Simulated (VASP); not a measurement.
# CdS (Fm-3m) in VASP: notebook

Aim: see how the results for CdS move with the level of theory and the settings. Levels: BLYP, PBEsol, r2SCAN, LDA. Tasks: relaxation of cell and atoms, single point.

All numbers are computed with VASP 6.6.1; they aren't measurements. Logs are shortened: lines on timing, memory, paths and dates and some standing lists are left out, and cuts for length are marked.

## Step 1: The cell of the first run

The structure is cubic, space group Fm-3m (No. 225). The conventional cell has a = 5.506 Å, b = 5.506 Å, c = 5.506 Å, α = 90.00°, β = 90.00°, γ = 90.00°. Cd (site symmetry m-3m) has 6 S at 2.75 Å within 3.6 Å. Within 3.6 Å of S (site symmetry m-3m) lie 6 Cd at 2.75 Å.

## Step 2: Relaxation of cell and atoms, BLYP

The input, INCAR:

```
PREC = Accurate
ENCUT = 600
EDIFF = 1E-7
ISMEAR = -1
SIGMA = 0.05
LREAL = False
LASPH = True
NELM = 100
ALGO = Normal
ISIF = 3
LWAVE = False
LCHARG = False
GGA = B5
ALDAX = 1.0
AGGAX = 1.0
AGGAC = 1.0
ALDAC = 0.0
IBRION = 2
NSW = 60
EDIFFG = -0.01
```

The input, KPOINTS:

```
Automatic mesh
0
Gamma
  8 8 8
```

The input, POSCAR:

```
CdS
1.0
    0.0000000000      2.7532440000      2.7532440000
    2.7532440000      0.0000000000      2.7532440000
    2.7532440000      2.7532440000      0.0000000000
Cd S
1 1
Direct
    0.0000000000      0.0000000000      0.0000000000
    0.5000000000      0.5000000000      0.5000000000
```

Potentials or basis: VASP PAW PBE potentials, release 64 (Cd, S).

Started as:

```bash
cat potpaw_PBE.64/Cd/POTCAR potpaw_PBE.64/S/POTCAR > POTCAR
mpirun -np 1 vasp_std > vasp.out
```

OUTCAR:

```text
PREC = Accurate
   ENCUT = 600
   EDIFF = 1E-7
   ISMEAR = -1
   LREAL = False
   LASPH = True
   NELM = 100
   ISIF = 3
   GGA = B5
   IBRION = 2
   NSW = 60
   EDIFFG = -0.01

 ion  position               nearest neighbor table
   1  0.000  0.000  0.000-   2 2.75   2 2.75   2 2.75   2 2.75   2 2.75   2 2.75
   2  0.500  0.500  0.500-   1 2.75   1 2.75   1 2.75   1 2.75   1 2.75   1 2.75

  LATTYP: Found a face centered cubic cell.
 ALAT       =     5.5064880000

  Lattice vectors:

 A1 = (   0.0000000000,   2.7532440000,   2.7532440000)
 A2 = (   2.7532440000,   0.0000000000,   2.7532440000)
 A3 = (   2.7532440000,   2.7532440000,   0.0000000000)

Analysis of symmetry for initial positions (statically):
=====================================================================
 Subroutine PRICEL returns:
 Original cell was already a primitive cell.

 Routine SETGRP: Setting up the symmetry group for a
 face centered cubic supercell.

 Subroutine GETGRP returns: Found 48 space group operations
[... 9 lines left out ...]

 Routine SETGRP: Setting up the symmetry group for a
 face centered cubic supercell.

 Subroutine GETGRP returns: Found 48 space group operations
[... 11 lines left out ...]
                                     Primitive cell

  volume of cell :      41.7411

  direct lattice vectors                    reciprocal lattice vectors
     0.000000000  2.753244000  2.753244000    -0.181603955  0.181603955  0.181603955
     2.753244000  0.000000000  2.753244000     0.181603955 -0.181603955  0.181603955
     2.753244000  2.753244000  0.000000000     0.181603955  0.181603955 -0.181603955

  length of vectors
     3.893675005  3.893675005  3.893675005     0.314547277  0.314547277  0.314547277

  position of ions in fractional coordinates (direct lattice)
     0.000000000  0.000000000  0.000000000
     0.500000000  0.500000000  0.500000000

  ion indices of the primitive-cell ions
   primitive index   ion index
                 1           1
                 2           2

----------------------------------------------------------------------------------------

 KPOINTS: Automatic mesh

Automatic generation of k-mesh.
 Grid dimensions read from file:
 generate k-points for:    8    8    8

[... 70 lines left out ...]
   ISYM   =      2    0-nonsym 1-usesym 2-fastsym
   POTIM  = 0.5000    time-step for ionic-motion
   TEBEG  =    0.0;   TEEND  =   0.0 temperature during run
   PSTRESS=    0.0 pullay stress
   NELECT =      18.0000    total number of electrons
   NUPDOWN=      -1.0000    fix difference up-down
   EMIN   =  10.00;   EMAX   =-10.00  energy-range for DOS
   EFERMI =   0.00;   METHOD = LEGACY
   ISMEAR =    -1;   SIGMA  =   0.05  broadening in eV -4-tet -1-fermi 0-gaus
   EFERMI_NEDOS =   21; number of points for ismear=-14 and -15
   IALGO  =     38    algorithm
   IMIX   =      4    mixing-type and parameters
     AMIX     =   0.40;   BMIX     =  1.00
     AMIX_MAG =   1.60;   BMIX_MAG =  1.00
  volume/ion in A,a.u.               =      20.87       140.84
  Fermi-wavevector in a.u.,A,eV,Ry     =   1.236833  2.337275 20.813583  1.529755
  Thomas-Fermi vector in A             =   2.371425
   LORBIT       =      0    0 simple, 1 ext, 2 COOP (PROOUT), +10 PAW based schemes
   GGA     = B5    functional components
   LHFCALC =     F    Hartree Fock is set to
   AEXX    =    0.0000 exact exchange contribution
   IVDW    =     0    specifies the selected vdW correction
   LEPSILON=     F    determine dielectric tensor
   LRPA    =     F    only Hartree local field effects (RPA)
 conjugate gradient relaxation of ions
 non-spin polarized calculation
  energy-cutoff  :      600.00
  volume of cell :       41.74
 maximum number of plane-waves:      1411
   NGX = 15   NGY = 15   NGZ = 15

--------------------------------------- Ionic step        1  -------------------------------------------

 number of electron      17.9999999 magnetization

 Free energy of the ion-electron system (eV)
  ---------------------------------------------------
  ext. energy  EPLUGINS =         0.00000000
  ---------------------------------------------------
  free energy    TOTEN  =        -4.75378359 eV

  energy without entropy =       -4.75216964  energy(sigma->0) =       -4.75297661

------------------------ aborting loop because EDIFF is reached ----------------------------------------

  FORCE on cell =-STRESS in cart. coord.  units (eV):
  Direction    XX          YY          ZZ          XY          YZ          ZX
  --------------------------------------------------------------------------------------
  -------------------------------------------------------------------------------------
  Total        1.1714742      1.1714742      1.1714742     -0.0000000      0.0000000      0.0000000
  in kB       44.9654757     44.9654757     44.9654757     -0.0000000      0.0000000      0.0000000
  external PRESSURE =      44.9654757 kB  Pullay stress =       0.0000000 kB
[... 59 lines left out ...]
--------------------------------------- Ionic step        3  -------------------------------------------

 number of electron      18.0000004 magnetization

 Free energy of the ion-electron system (eV)
  ---------------------------------------------------
  ext. energy  EPLUGINS =         0.00000000
  ---------------------------------------------------
  free energy    TOTEN  =        -4.78999110 eV

  energy without entropy =       -4.78813258  energy(sigma->0) =       -4.78906184

 E-fermi :   2.6906     XC(G=0):  -9.4310

 val. band max:        2.6856514720   @ k =   0.5000   0.5000   0.0000
 cond. band min:       3.0836086775   @ k =   0.0000   0.0000   0.0000
 fundamental gap:      0.3979572055
 Fermi energy:         2.6905829655

 k-point     1 :       0.0000    0.0000    0.0000
  band No.  band energies     occupation
      1      -9.7009      2.00000
      2      -5.0224      2.00000
      3      -5.0224      2.00000
      4      -5.0224      2.00000
      5      -5.0215      2.00000
      6      -5.0215      2.00000
      7       1.9462      2.00000
      8       1.9462      2.00000
      9       1.9462      2.00000
     10       3.0836      0.00077
     11      11.9356      0.00000
     12      11.9356      0.00000
     13      11.9356      0.00000
[... 354 lines left out ...]
  band No.  band energies     occupation
      1      -8.8221      2.00000
      2      -5.1837      2.00000
      3      -5.0668      2.00000
      4      -5.0403      2.00000
      5      -4.8576      2.00000
      6      -4.7762      2.00000
      7      -1.4875      2.00000
      8       0.9698      2.00000
      9       1.7411      2.00000
     10       6.1616      0.00000
     11       7.7395      0.00000
     12       9.7933      0.00000
     13      10.4269      0.00000

 [... further k-points ...]
[... 5 lines left out ...]
  --------------------------------------------------------------------------------------
  -------------------------------------------------------------------------------------
  Total        0.0014136      0.0014136      0.0014136      0.0000000      0.0000000     -0.0000000
  in kB        0.0509237      0.0509237      0.0509237      0.0000000      0.0000000     -0.0000000
  external PRESSURE =       0.0509237 kB  Pullay stress =       0.0000000 kB
[... 17 lines left out ...]
  FREE ENERGIE OF THE ION-ELECTRON SYSTEM (eV)
  ---------------------------------------------------
  free  energy   TOTEN  =        -4.7899911024 eV

  energy  without entropy=       -4.7881325832  energy(sigma->0) =       -4.78906184

 reached required accuracy - stopping structural energy minimisation
```

Wall time 49 s (1 thread of Intel Xeon Platinum 8488C (Sapphire Rapids), shared host); peak memory 0.19 GiB.

What came out:

| Property | Result |
| --- | --- |
| Free energy | -4.7900 eV |
| Relaxed volume | 22.24 Å³/atom |
| Relaxed cell | a = 3.977 Å, b = 3.977 Å, c = 3.977 Å, α = 60.00°, β = 60.00°, γ = 60.00° |
| Space group after relaxing (to 0.05 Å) | Fm-3m (No. 225) |
| Energy gained by relaxing | 18.1 meV/atom |
| Ionic steps | 3 |
| Pressure after relaxing | 0.0 GPa |

Step by step:
```
step  energy change (eV)  largest force (eV/Å)  pressure (GPa)  volume (Å³)
   1              0.0000                0.0000            4.50        41.74
   2             -0.0329                0.0000           -1.16        45.38
   3             -0.0362                0.0000            0.01        44.48
```

Final structure:
```cif
data_structure
_symmetry_space_group_name_H-M 'P 1'
_symmetry_Int_Tables_number 1
_cell_length_a 3.9769
_cell_length_b 3.9769
_cell_length_c 3.9769
_cell_angle_alpha 60.000
_cell_angle_beta 60.000
_cell_angle_gamma 60.000
_cell_volume 44.48
loop_
_atom_site_label
_atom_site_type_symbol
_atom_site_fract_x
_atom_site_fract_y
_atom_site_fract_z
_atom_site_occupancy
Cd1 Cd 0.00000 0.00000 0.00000 1
S1 S 0.50000 0.50000 0.50000 1
```

Levels at points of the mesh, in eV from the Fermi level:
| k point | band 5 | band 6 | band 7 | band 8 | band 9 | band 10 | band 11 | band 12 | band 13 |
| --- | --- | --- | --- | --- | --- | --- | --- | --- | --- |
| (0.00, 0.00, 0.00) | -7.71 | -7.71 | -0.74 | -0.74 | -0.74 | 0.39 | 9.25 | 9.25 | 9.25 |
| (0.50, 0.00, 0.00) | -7.56 | -7.56 | -4.59 | -0.16 | -0.16 | 3.61 | 5.82 | 5.83 | 5.83 |
| (0.50, 0.50, 0.00) | -7.51 | -6.96 | -3.76 | -1.95 | -1.95 | 0.00 | 6.32 | 9.25 | 10.45 |

Caveat: the PAW data sets were made with another functional, which shifts forces and pressure a little.

## Step 3: Single point, PBEsol, non-collinear spin, zero start, spin-orbit coupling

The input, INCAR:

```
PREC     = Accurate       # precision mode
ENCUT    = 520            # plane-wave cutoff, eV
EDIFF    = 1E-7           # SCF threshold, eV
ISMEAR   = -1             # smearing method
SIGMA    = 0.05           # smearing width, eV
LREAL    = False          # projectors in reciprocal space
LASPH    = True           # aspherical terms in the spheres
NELM     = 150            # most SCF steps
ALGO     = Normal         # electronic algorithm
ISIF     = 2              # what is computed and relaxed
LWAVE    = False          # write WAVECAR
LCHARG   = False          # write CHGCAR
MAGMOM   = 0 0 0 0 0 0    # initial moments
LORBIT   = 11             # projections on sites
LSORBIT  = True           # spin-orbit coupling
GGA_COMPAT= False        
LORBMOM  = True         
GGA      = PS             # functional
NBANDS   = 30             # bands
```

The input, KPOINTS:

```
Automatic mesh
0
Gamma
  6 6 6
```

POSCAR is that of step 2.

Potentials or basis: VASP PAW PBE potentials, release 64 (Cd, S).

Started as:

```bash
cat potpaw_PBE.64/Cd/POTCAR potpaw_PBE.64/S/POTCAR > POTCAR
mpirun -np 1 vasp_ncl > vasp.out
```

It took 43 s on 1 thread of Intel Xeon Platinum 8488C (Sapphire Rapids), shared host; peak memory 0.28 GiB.

It converged, with:

```yaml
Free_energy: -6.6404 eV
Pressure: -4.0 GPa
Net_moment: 0.00 μB per cell
Valence_electrons_inside_the_program's_atomic_spheres: Cd 10.20; S 3.67
```

Moments on the atoms (μB; x, y, z):
```
Cd  0.00 0.00 0.00
S   0.00 0.00 0.00
```

Caveat: the PAW data sets were made with another functional, which shifts forces and pressure a little.

## Step 4: Single point, r2SCAN, non-collinear spin, zero start, spin-orbit coupling

POSCAR is that of step 3.

The input, INCAR.step1:

```
ALGO = Normal
EDIFF = 1E-4
ENCUT = 520
GGA = PE
GGA_COMPAT = F
ISMEAR = -1
LASPH = T
LCHARG = F
LREAL = F
LSORBIT = T
LWAVE = T
MAGMOM = 0 0 0 0 0 0
NBANDS = 30
NELM = 150
PREC = Accurate
SIGMA = 0.05
```

The input, INCAR.step2:

```
ALGO = Normal
EDIFF = 1E-7
ENCUT = 520
GGA_COMPAT = F
ISIF = 2
ISMEAR = -1
ISTART = 1
LASPH = T
LCHARG = T
LMIXTAU = T
LORBIT = 11
LORBMOM = T
LREAL = F
LSORBIT = T
LVHAR = T
LWAVE = F
MAGMOM = 0 0 0 0 0 0
METAGGA = R2SCAN
NBANDS = 30
NELM = 150
PREC = Accurate
SIGMA = 0.05
```

The input, KPOINTS:

```
k-points
0
Gamma
  6 6 6
```

Started as:

```bash
cat potpaw_PBE.64/Cd/POTCAR potpaw_PBE.64/S/POTCAR > POTCAR
cp INCAR.step1 INCAR
mpirun -np 1 vasp_ncl > vasp.out
cp INCAR.step2 INCAR
mpirun -np 1 vasp_ncl > vasp.out
```

Wall time 3.8 min (1 thread of Intel Xeon Platinum 8488C (Sapphire Rapids), shared host); peak memory 0.34 GiB.

The run converged. Its results:

| Item | Value |
| --- | --- |
| Free energy | -29.5406 eV |
| Pressure | -1.8 GPa |
| Net moment | 0.00 μB per cell |
| Valence electrons inside the program's atomic spheres | Cd 10.18; S 3.73 |

Moments on the atoms (μB; x, y, z):
```
Cd  0.00 0.00 0.00
S   0.00 0.00 0.00
```

Caveat: the PAW data sets were made with another functional, which shifts forces and pressure a little.

## Step 5: Single point, LDA

The input, INCAR:

```
SYSTEM = CdS
  PREC = Accurate
  ENCUT = 520
  EDIFF = 1E-7
  ISMEAR = -1
  SIGMA = 0.05
  LREAL = .False.
  LASPH = .True.
  NELM = 80
  ALGO = Normal
  ISIF = 2
  LWAVE = .False.
  LCHARG = .False.
  GGA = CA
  NBANDS = 16
```

The input, KPOINTS:

```
regular mesh
0
Gamma
  10 10 10
  0 0 0
```

POSCAR is that of step 4.

Potentials or basis: VASP PAW LDA potentials, release 64 (Cd, S).

Started as:

```bash
cat potpaw_LDA.64/Cd/POTCAR potpaw_LDA.64/S/POTCAR > POTCAR
mpirun -np 1 vasp_std > vasp.out
```

Run time: 15 s. Hardware: 1 thread of AMD EPYC 9R45 (Zen 5), shared host; peak memory 0.13 GiB.

Results (log left out):

| Property | Result |
| --- | --- |
| Free energy | -7.1950 eV |
| Pressure | -6.4 GPa |
| Band gap on the k mesh | zero (filled and empty bands overlap) |

Levels at points of the mesh, in eV from the Fermi level:
```csv
k point,band 6,band 7,band 8,band 9,band 10,band 11,band 12,band 13
"(0.00, 0.00, 0.00)",-7.76,-0.87,-0.87,-0.87,0.45,9.01,9.01,9.01
"(0.50, 0.00, 0.00)",-7.56,-5.01,-0.15,-0.15,3.18,5.58,5.58,6.31
"(0.50, 0.50, 0.00)",-6.83,-4.34,-2.25,-2.25,-0.15,5.80,9.37,10.71
```

(Continued in part 2 of 2.)
